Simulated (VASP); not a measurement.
MnSi15: single point with PBEsol+U

Crystal: MnSi15.

```
Mn Si
1.0
     0.00000    5.43700    5.43700
     5.43700    0.00000    5.43700
     5.43700    5.43700    0.00000
Mn Si
1 15
Direct
  0.00000 0.00000 0.00000
  0.99962 0.99962 0.50038
  0.99962 0.50038 0.99962
  0.99962 0.50038 0.50038
  0.50038 0.99962 0.99962
  0.50038 0.99962 0.50038
  0.50038 0.50038 0.99962
  0.50000 0.50000 0.50000
  0.12889 0.12889 0.12889
  0.12889 0.12889 0.61333
  0.12889 0.61333 0.12889
  0.12566 0.62478 0.62478
  0.61333 0.12889 0.12889
  0.62478 0.12566 0.62478
  0.62478 0.62478 0.12566
  0.62478 0.62478 0.62478
```

```json
{
 "Program": "VASP 6.6.1",
 "Task": "single point",
 "Functional": "PBEsol",
 "Potentials or basis": "VASP PAW PBE potentials, release 64 (Mn_sv, Si)",
 "Cutoff": "680 eV",
 "k mesh": "3 × 3 × 3",
 "Occupations": "gaussian, width 0.05 eV",
 "Spin": "no spin polarisation",
 "Hubbard terms": "Mn d U = 5.5 eV"
}
```

```yaml
Pressure: 0.3 GPa
Largest_force: 0.867 eV/Å
Band_gap_on_the_k_mesh: zero (an odd number of electrons rules out a gap without spin polarisation)
```

Forces on the atoms (eV/Å):
```
Mn   0.000  0.000  0.000
Si   0.000  0.000 -0.015
Si   0.000 -0.015  0.000
Si   0.015  0.000  0.000
Si  -0.015  0.000  0.000
Si   0.000  0.015  0.000
Si   0.000  0.000  0.015
Si   0.000  0.000  0.000
Si  -0.501 -0.501 -0.501
Si   0.501  0.501 -0.501
Si   0.501 -0.501  0.501
Si   0.004 -0.004 -0.004
Si  -0.501  0.501  0.501
Si  -0.004  0.004 -0.004
Si  -0.004 -0.004  0.004
Si   0.004  0.004  0.004
```

Levels at points of the mesh, in eV from the Fermi level:
| k point | band 36 | band 37 | band 38 | band 39 | band 40 | band 41 |
| --- | --- | --- | --- | --- | --- | --- |
| (0.00, 0.00, 0.00) | -0.05 | -0.05 | -0.05 | 1.00 | 1.15 | 1.15 |

Eigenvalues of the final occupation matrices:
```csv
site,spin,trace,eigenvalues
site 1 d,1,2.39,0.24 0.24 0.24 0.83 0.83
site 1 d,2,2.39,0.24 0.24 0.24 0.83 0.83
```

Wall time 15 min on 1 thread of Intel(R) Xeon(R) Platinum 8488C (Sapphire Rapids) (shared host), peak memory 0.66 GiB.

Caveat: the PAW data sets were made with another functional, which shifts forces and pressure a little; an odd number of electrons without spin polarisation forces a metal; a magnetic or distorted state may lie lower; the run has no spin polarisation; U without spin polarisation on a metal has little footing; the U is typed as a test and isn't derived for this compound. Spin polarisation is off, so any magnetic state and its effect on volume and gap are missing.
